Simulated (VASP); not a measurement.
A run of VASP 6.6.1 is set up as follows.

Contents of INCAR:

```
ALGO     = Normal         # electronic algorithm
EDIFF    = 1E-6           # SCF threshold, eV
ENCUT    = 500            # plane-wave cutoff, eV
GGA      = PE             # functional
GGA_COMPAT= False        
ISIF     = 2              # what is computed and relaxed
ISMEAR   = 0              # smearing method
LASPH    = True           # aspherical terms in the spheres
LCHARG   = False          # write CHGCAR
LREAL    = False          # projectors in reciprocal space
LWAVE    = False          # write WAVECAR
NBANDS   = 18             # bands
NELM     = 120            # most SCF steps
PREC     = Accurate       # precision mode
SIGMA    = 0.1            # smearing width, eV
```

Contents of KPOINTS:

```
k-points
0
Gamma
  12 12 12
```

POSCAR

```
B3Pd
1.0
    3.7090317288      0.0000000000      0.0000000000
   -1.8545158644      3.2121157006      0.0000000000
    0.0000000000      0.0000000000      4.1574830288
B Pd
3 1
Direct
    0.0000000000      0.0000000000      0.5000000000
    0.3333333333      0.6666666667      0.0000000000
    0.6666666667      0.3333333333      0.0000000000
    0.0000000000      0.0000000000      0.0000000000
```

Potentials or basis: VASP PAW PBE potentials, release 64 (B, Pd).

The run is started by

```sh
$ cat potpaw_PBE.64/B/POTCAR potpaw_PBE.64/Pd/POTCAR > POTCAR
$ mpirun -np 1 vasp_std > vasp.out
```

Q: What does it give for the band gap on the k mesh?

A: Zero (an odd number of electrons rules out a gap without spin polarisation).

Q: Predict the pressure.

A: 0.0 GPa.

Caveat: an odd number of electrons without spin polarisation forces a metal; a magnetic or distorted state may lie lower.

Cost: the PBE single point behind this (4 atoms in its input) needed 52 s on one MPI rank of Intel Xeon (Emerald Rapids). The host was shared, so the time is rough.
